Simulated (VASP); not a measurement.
Here is a VASP 6.6.1 calculation.

INCAR

```
SYSTEM = TiO2
PREC     = Accurate       ! precision mode
ENCUT    = 520            ! plane-wave cutoff, eV
EDIFF    = 1E-6           ! SCF threshold, eV
ISMEAR   = 0              ! smearing method
SIGMA    = 0.02           ! smearing width, eV
LREAL    = .False.        ! projectors in reciprocal space
LASPH    = .True.         ! aspherical terms in the spheres
NELM     = 120            ! most SCF steps
ALGO     = Normal         ! electronic algorithm
ISIF     = 2              ! what is computed and relaxed
LWAVE    = .False.        ! write WAVECAR
LCHARG   = .False.        ! write CHGCAR
LDIPOL   = .True.       
IDIPOL   = 3            
DIPOL    = 0.5 0.5 0.500
GGA      = PE             ! functional
IVDW     = 12             ! dispersion correction
NBANDS   = 19             ! bands
GGA_COMPAT= .False.      
NELMDL   = -8
```

The input KPOINTS:

```
regular mesh
0
Gamma
  9 9 1
  0 0 0
```

Contents of POSCAR:

```
TiO2
1.0
    3.0760000000      0.0000000000      0.0000000000
   -1.5380000000      2.6638941420      0.0000000000
    0.0000000000      0.0000000000     32.0000000000
Ti O
1 2
Direct
    0.0000000000      0.0000000000      0.5000000000
    0.3333333333      0.6666666667      0.5289687500
    0.6666666667      0.3333333333      0.4710312500
```

Potentials or basis: VASP PAW PBE potentials, release 64 (Ti_sv, O).

The run is started by

```console
$ cat potpaw_PBE.64/Ti_sv/POTCAR potpaw_PBE.64/O/POTCAR > POTCAR
$ mpirun -np 1 vasp_std > vasp.out
```

Task: What does it give for the dispersion energy per atom?

Result: -0.126 eV.

Task: Estimate the band gap on the k mesh.

Result: 2.49 eV (least direct gap 2.74 eV).

Forces in eV/Å, atoms in the order of the input:
```
Ti   0.000  0.000  0.000
O    0.000  0.000  0.071
O    0.000  0.000 -0.071
```

The PBE+D3(BJ) single point behind this (3 atoms in its input) took 1.9 min on one MPI rank of Intel Xeon 8481C. The host was shared with other jobs, which can slow a run.
